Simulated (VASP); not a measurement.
# MnAs (P6_3/mmc) in VASP: notebook

MnAs is run at these levels: PBE; tasks: single point.

Program: VASP 6.6.1. These are calculated values, not measurements. Logs are shortened: lines on timing, memory, paths and dates and some standing lists are left out, and cuts for length are marked.

## 1. The cell of the first run

The structure is hexagonal, space group P6_3/mmc (No. 194). The conventional cell has a = 3.712 Å, b = 3.712 Å, c = 5.549 Å, α = 90.00°, β = 90.00°, γ = 120.00°. Mn (site symmetry -3m) has 6 As at 2.55 Å and 2 Mn at 2.77 Å within 3.4 Å. Within 3.8 Å of As (site symmetry -6m2) lie 6 Mn at 2.55 Å and 12 As at 3.51 to 3.71 Å.

## 2. Single point, PBE, collinear spin, ferromagnetic start (16.56 Å³/atom)

Contents of INCAR:

```
PREC = Accurate
ENCUT = 520
EDIFF = 1E-7
ISMEAR = 0
SIGMA = 0.05
LREAL = F
LASPH = T
NELM = 150
ALGO = Normal
ISIF = 2
LWAVE = F
LCHARG = F
ISPIN = 2
MAGMOM = 3.23 3.23 0 0
LORBIT = 11
LMAXMIX = 4
GGA = PE
NBANDS = 30
```

Contents of KPOINTS:

```
regular mesh
0
Gamma
  12 12 8
```

Contents of POSCAR:

```
MnAs
1.0
    3.7124814968      0.0000000000      0.0000000000
   -1.8562407484      3.2151032873      0.0000000000
    0.0000000000      0.0000000000      5.5486797950
Mn As
2 2
Direct
    0.0000000000      0.0000000000      0.0000000000
    0.0000000000      0.0000000000      0.5000000000
    0.3333333333      0.6666666667      0.2500000000
    0.6666666667      0.3333333333      0.7500000000
```

Potentials or basis: VASP PAW PBE potentials, release 64 (Mn_pv, As).

Run with:

```console
cat potpaw_PBE.64/Mn_pv/POTCAR potpaw_PBE.64/As/POTCAR > POTCAR
mpirun -np 1 vasp_std > vasp.out
```

OUTCAR:

```text
PREC = Accurate
   ENCUT = 520
   EDIFF = 1E-7
   ISMEAR = 0
   LREAL = F
   LASPH = T
   NELM = 150
   ISIF = 2
   ISPIN = 2
   LORBIT = 11
   GGA = PE

 ion  position               nearest neighbor table
   1  0.000  0.000  0.000-   3 2.55   4 2.55   3 2.55   4 2.55   4 2.55   3 2.55   2 2.77   2 2.77

   2  0.000  0.000  0.500-   3 2.55   4 2.55   3 2.55   4 2.55   4 2.55   3 2.55   1 2.77   1 2.77

   3  0.333  0.667  0.250-   1 2.55   2 2.55   1 2.55   2 2.55   1 2.55   2 2.55
   4  0.667  0.333  0.750-   1 2.55   2 2.55   1 2.55   2 2.55   1 2.55   2 2.55

  LATTYP: Found a hexagonal cell.
 ALAT       =     3.7124814968
 C/A-ratio  =     1.4946013333

  Lattice vectors:

 A1 = (   3.7124814968,   0.0000000000,   0.0000000000)
 A2 = (  -1.8562407484,   3.2151032873,   0.0000000000)
 A3 = (   0.0000000000,   0.0000000000,   5.5486797950)

Analysis of symmetry for initial positions (statically):
=====================================================================
 Subroutine PRICEL returns:
 Original cell was already a primitive cell.

 Routine SETGRP: Setting up the symmetry group for a
 hexagonal supercell.

 Subroutine GETGRP returns: Found 24 space group operations
 (whereof 12 operations were pure point group operations)
 out of a pool of 24 trial point group operations.

The static configuration has the point symmetry D_3d.
 The point group associated with its full space group is D_6h.

Analysis of symmetry for dynamics (positions and initial velocities):
=====================================================================
 Subroutine PRICEL returns:
 Original cell was already a primitive cell.

 Routine SETGRP: Setting up the symmetry group for a
 hexagonal supercell.

 Subroutine GETGRP returns: Found 24 space group operations
 (whereof 12 operations were pure point group operations)
 out of a pool of 24 trial point group operations.

The dynamic configuration has the point symmetry D_3d.
 The point group associated with its full space group is D_6h.

Analysis of structural, dynamic, and magnetic symmetry:
=====================================================================
 Subroutine PRICEL returns:
 Original cell was already a primitive cell.

 Routine SETGRP: Setting up the symmetry group for a
 hexagonal supercell.

 Subroutine GETGRP returns: Found 24 space group operations
 (whereof 12 operations were pure point group operations)
 out of a pool of 24 trial point group operations.

[... 130 lines left out ...]
   GGA     = PE    functional components
   LHFCALC =     F    Hartree Fock is set to
   AEXX    =    0.0000 exact exchange contribution
   IVDW    =     0    specifies the selected vdW correction
   LEPSILON=     F    determine dielectric tensor
   LRPA    =     F    only Hartree local field effects (RPA)
 spin polarized calculation
 Gauss-broadening in eV      SIGMA  =   0.05
  energy-cutoff  :      520.00
  volume of cell :       66.23
 maximum number of plane-waves:      1796
 NGX is ok and might be reduce to    28

 number of electron      35.9999985 magnetization       6.0514795

 Free energy of the ion-electron system (eV)
  ---------------------------------------------------
  ext. energy  EPLUGINS =         0.00000000
  ---------------------------------------------------
  free energy    TOTEN  =       -28.26048881 eV

  energy without entropy =      -28.25719873  energy(sigma->0) =      -28.25884377

 E-fermi :   7.0619     XC(G=0): -11.2830

 val. band max:        7.0599478751   @ k =   0.0833   0.0833   0.3750
 cond. band min:       7.0626166053   @ k =   0.2500   0.2500   0.3750
 fundamental gap:      0.0026687302
 Fermi energy:         7.0618781975

 spin component 1

 k-point     1 :       0.0000    0.0000    0.0000
  band No.  band energies     occupation
      1     -42.8291      1.00000
      2     -42.8291      1.00000
      3     -42.8166      1.00000
      4     -42.8166      1.00000
      5     -42.6142      1.00000
      6     -42.4874      1.00000
[... 781 lines left out ...]
     29      16.5916      0.00000
     30      16.9484      0.00000

 [... further k-points ...]

 spin component 2

 k-point     1 :       0.0000    0.0000    0.0000
  band No.  band energies     occupation
      1     -39.4975      1.00000
      2     -39.4952      1.00000
      3     -39.4951      1.00000
      4     -39.4801      1.00000
      5     -39.4801      1.00000
      6     -39.3505      1.00000
[... 781 lines left out ...]
     29      16.9150      0.00000
     30      17.2965      0.00000

 [... further k-points ...]

------------------------ aborting loop because EDIFF is reached ----------------------------------------

  FORCE on cell =-STRESS in cart. coord.  units (eV):
  Direction    XX          YY          ZZ          XY          YZ          ZX
  --------------------------------------------------------------------------------------
  -------------------------------------------------------------------------------------
  Total       -0.8402425     -0.8402425     -0.8547886      0.0000000      0.0000000     -0.0000000
  in kB      -20.3266750    -20.3266750    -20.6785646      0.0000000      0.0000000     -0.0000000
  external PRESSURE =     -20.4439715 kB  Pullay stress =       0.0000000 kB

 VOLUME and BASIS-vectors are now :
 -----------------------------------------------------------------------------
  energy-cutoff  :      520.00
  volume of cell :       66.23
      direct lattice vectors                 reciprocal lattice vectors
     3.712481497  0.000000000  0.000000000     0.269361612  0.155515999  0.000000000
    -1.856240748  3.215103287  0.000000000     0.000000000  0.311031998  0.000000000
     0.000000000  0.000000000  5.548679795     0.000000000  0.000000000  0.180223051

 POSITION                                       TOTAL-FORCE (eV/Angst)
 -----------------------------------------------------------------------------------
      0.00000      0.00000      0.00000        -0.000000      0.000000      0.000000
      0.00000      0.00000      2.77434        -0.000000      0.000000      0.000000
     -0.00000      2.14340      1.38717        -0.000000     -0.000000     -0.000000
      1.85624      1.07170      4.16151         0.000000      0.000000      0.000000
 -----------------------------------------------------------------------------------
    total drift:                               -0.000000      0.000000      0.000000

  FREE ENERGIE OF THE ION-ELECTRON SYSTEM (eV)
  ---------------------------------------------------
  free  energy   TOTEN  =       -28.2604888120 eV

  energy  without entropy=      -28.2571987307  energy(sigma->0) =      -28.25884377

 total charge

# of ion       s       p       d       tot
------------------------------------------
    1        0.287   6.251   5.078  11.616
    2        0.287   6.251   5.078  11.616
    3        1.223   1.516   0.054   2.793
    4        1.223   1.516   0.054   2.793
--------------------------------------------------
tot          3.020  15.536  10.263  28.819

 magnetization (x)

# of ion       s       p       d       tot
------------------------------------------
    1        0.035   0.024   3.032   3.091
    2        0.035   0.024   3.032   3.091
    3        0.007  -0.139   0.008  -0.124
    4        0.007  -0.139   0.008  -0.124
--------------------------------------------------
tot          0.084  -0.228   6.080   5.936
```

stdout:

```text
POSCAR found type information on POSCAR MnAs
 POSCAR found :  2 types and       4 ions
 scaLAPACK will be used
 LDA part: xc-table for (Slater+PW92), standard interpolation
 POSCAR, INCAR and KPOINTS ok, starting setup
 FFT: planning ... GRIDC
 FFT: planning ... GRID_SOFT
 FFT: planning ... GRID
 WAVECAR not read
 entering main loop
```

Wall time 4.5 min (1 thread of Intel Xeon (Emerald Rapids), shared host); peak memory 0.39 GiB.

Results:

- Free energy: -28.2605 eV
- Pressure: -2.0 GPa
- Net moment: 6.05 μB per cell
- Site moments: Mn +3.09; As -0.12 μB
- Valence electrons inside the program's atomic spheres: Mn 11.62; As 2.79

Levels at points of the mesh, in eV from the Fermi level:
Spin up:
| k point | band 17 | band 18 | band 19 | band 20 | band 21 | band 22 | band 23 | band 24 | band 25 | band 26 |
| --- | --- | --- | --- | --- | --- | --- | --- | --- | --- | --- |
| (0.00, 0.00, 0.00) | -1.71 | -1.71 | -0.21 | 0.50 | 0.50 | 1.74 | 2.92 | 2.92 | 3.70 | 5.30 |
| (0.50, 0.00, 0.00) | -2.15 | -2.11 | -2.01 | -1.76 | -1.54 | -0.45 | 1.26 | 3.32 | 4.85 | 4.87 |
| (0.00, 0.00, 0.50) | -2.52 | -2.52 | -0.89 | -0.89 | 2.09 | 2.09 | 2.09 | 2.09 | 5.56 | 5.56 |
| (0.50, 0.00, 0.50) | -2.24 | -2.24 | -1.89 | -1.89 | 0.50 | 0.50 | 1.45 | 1.45 | 4.33 | 4.33 |
Spin down:
```tsv
k point	band 12	band 13	band 14	band 15	band 16	band 17	band 18	band 19
(0.00, 0.00, 0.00)	-1.28	-0.25	-0.25	-0.04	-0.04	0.46	0.46	1.32
(0.50, 0.00, 0.00)	-3.17	-2.82	-2.20	-1.45	0.64	0.66	0.75	0.81
(0.00, 0.00, 0.50)	-2.14	-2.14	-2.14	0.34	0.34	0.34	0.34	0.72
(0.50, 0.00, 0.50)	-2.53	-2.31	-2.31	-0.08	-0.08	0.88	0.88	0.99
```

Caveat: the run started ferromagnetic, and an antiferromagnetic order may lie lower in energy.

## 3. Single point, PBE

This run uses another cell than the first one, of 15.92 Å³/atom.

Contents of INCAR:

```
SYSTEM = MnAs
ALGO = Normal
EDIFF = 1E-7
ENCUT = 520
GGA = PE
ISIF = 2
ISMEAR = 0
LASPH = .True.
LCHARG = .True.
LELF = .True.
LREAL = .False.
LVHAR = .True.
LWAVE = .False.
NBANDS = 26
NELM = 60
PREC = Accurate
SIGMA = 0.05
```

Contents of KPOINTS:

```
k-points
0
Gamma
  12 12 8
  0 0 0
```

Contents of POSCAR:

```
MnAs
1.0
    3.6552634965      0.0000000000      0.0000000000
   -1.8276317482      3.1655510455      0.0000000000
    0.0000000000      0.0000000000      5.5036086009
Mn As
2 2
Direct
    0.0000000000      0.0000000000      0.0000000000
    0.0000000000      0.0000000000      0.5000000000
    0.3333333333      0.6666666667      0.2500000000
    0.6666666667      0.3333333333      0.7500000000
```

Potentials or basis: VASP PAW PBE potentials, release 64 (Mn_pv, As).

Run with:

```console
cat potpaw_PBE.64/Mn_pv/POTCAR potpaw_PBE.64/As/POTCAR > POTCAR
mpirun -np 1 vasp_std > vasp.out
```

Run time: 3.8 min. Hardware: 1 thread of Intel Xeon (Emerald Rapids), shared host; peak memory 0.27 GiB.

Results (log left out):

```yaml
Free_energy: -27.0629 eV
Pressure: -14.2 GPa
Band_gap_on_the_k_mesh: zero (bands 18 and 19 overlap by 0.33 eV)
```

Stress tensor (GPa, compression positive):
```
-13.50   0.00   0.00
  0.00 -13.50   0.00
  0.00   0.00 -15.68
```

Levels at points of the mesh, in eV from the Fermi level:
```
           k point  band 14  band 15  band 16  band 17  band 18  band 19  band 20  band 21  band 22  band 23
(0.00, 0.00, 0.00)    -1.18    -0.79    -0.79     0.18     0.18     0.95     0.95     1.57     2.06     4.23
(0.50, 0.00, 0.00)    -2.13    -1.84    -0.24    -0.24    -0.18    -0.15     0.22     0.33     1.30     2.81
(0.00, 0.00, 0.50)    -2.37    -0.66    -0.66    -0.66    -0.66     0.28     0.28     3.16     3.16     3.16
(0.50, 0.00, 0.50)    -2.46    -0.89    -0.89    -0.08    -0.08     0.01     0.01     1.68     1.68     2.77
```

Caveat: the cell stands under tension; the run has no spin polarisation.

## 4. Single point, PBE, collinear spin, ferromagnetic start (15.28 Å³/atom)

This run uses another cell than the first one, of 15.28 Å³/atom.

Contents of INCAR:

```
ALGO = Normal
EDIFF = 1E-6
ENCUT = 520
GGA = PE
ISIF = 2
ISMEAR = 0
ISPIN = 2
LASPH = True
LCHARG = False
LMAXMIX = 4
LORBIT = 11
LREAL = False
LWAVE = False
MAGMOM = 3.03 3.03 0 0
NBANDS = 30
NELM = 150
PREC = Accurate
SIGMA = 0.05
```

Contents of KPOINTS:

```
k-points
0
Gamma
  12 12 8
```

Contents of POSCAR:

```
MnAs
1.0
    3.6029778938      0.0000000000      0.0000000000
   -1.8014889469      3.1202703853      0.0000000000
    0.0000000000      0.0000000000      5.4379217938
Mn As
2 2
Direct
    0.0000000000      0.0000000000      0.0000000000
    0.0000000000      0.0000000000      0.5000000000
    0.3333333333      0.6666666667      0.2500000000
    0.6666666667      0.3333333333      0.7500000000
```

Run with:

```console
cat potpaw_PBE.64/Mn_pv/POTCAR potpaw_PBE.64/As/POTCAR > POTCAR
mpirun -np 1 vasp_std > vasp.out
```

It took 7.8 min on 1 thread of Intel Xeon (Emerald Rapids), shared host; peak memory 0.38 GiB.

It converged, with:

* Free energy: -28.2492 eV
* Pressure: 3.6 GPa
* Net moment: 5.34 μB per cell
* Site moments: Mn +2.73; As -0.11 μB
* Valence electrons inside the program's atomic spheres: Mn 11.74; As 2.84

Levels at points of the mesh, in eV from the Fermi level:
Spin up:
| k point | band 17 | band 18 | band 19 | band 20 | band 21 | band 22 | band 23 | band 24 | band 25 | band 26 |
| --- | --- | --- | --- | --- | --- | --- | --- | --- | --- | --- |
| (0.00, 0.00, 0.00) | -1.47 | -1.47 | 0.13 | 0.71 | 0.71 | 1.92 | 3.48 | 3.48 | 4.03 | 6.47 |
| (0.50, 0.00, 0.00) | -1.92 | -1.90 | -1.82 | -1.52 | -1.30 | 0.09 | 1.68 | 3.86 | 5.23 | 5.27 |
| (0.00, 0.00, 0.50) | -2.38 | -2.38 | -0.63 | -0.63 | 2.54 | 2.54 | 2.54 | 2.54 | 6.03 | 6.03 |
| (0.50, 0.00, 0.50) | -2.02 | -2.02 | -1.66 | -1.66 | 0.79 | 0.79 | 1.96 | 1.96 | 4.69 | 4.69 |
Spin down:
```tsv
k point	band 11	band 12	band 13	band 14	band 15	band 16	band 17	band 18	band 19	band 20
(0.00, 0.00, 0.00)	-3.30	-1.56	-0.51	-0.51	-0.26	-0.26	0.69	0.69	1.18	1.18
(0.50, 0.00, 0.00)	-3.55	-3.49	-3.13	-2.23	-1.77	0.49	0.58	0.62	0.63	1.29
(0.00, 0.00, 0.50)	-2.35	-2.35	-2.35	-2.35	0.14	0.14	0.14	0.14	0.80	0.80
(0.50, 0.00, 0.50)	-2.73	-2.73	-2.54	-2.54	-0.32	-0.32	0.77	0.77	0.92	0.92
```

Caveat: the cell stands under pressure; the run started ferromagnetic, and an antiferromagnetic order may lie lower in energy.

## 5. Overview

| spin | cell | gap on the mesh (eV) | pressure (GPa) | moment (μB) |
| --- | --- | --- | --- | --- |
| collinear, ferromagnetic start | a = 3.712, b = 3.712, c = 5.549 Å, angles 90.0, 90.0, 120.0°, 4 atoms | none | -2.0 | 6.05 |
| off | a = 3.655, b = 3.655, c = 5.504 Å, angles 90.0, 90.0, 120.0°, 4 atoms | none | -14.2 | - |
| collinear, ferromagnetic start | a = 3.603, b = 3.603, c = 5.438 Å, angles 90.0, 90.0, 120.0°, 4 atoms | none | 3.6 | 5.34 |

Alike in all rows: task single point; level PBE; potentials or basis VASP PAW PBE potentials, release 64 (Mn_pv, As); k mesh 12 × 12 × 8; cutoff (eV) 520; smearing gaussian 0.05 eV.

Caveats: the run started ferromagnetic, and an antiferromagnetic order may lie lower in energy (at least some runs); the cell stands under tension (at least some runs); the cell stands under pressure (at least some runs).

Total energies depend on the potentials used, so only differences within one code and one set of settings carry meaning.
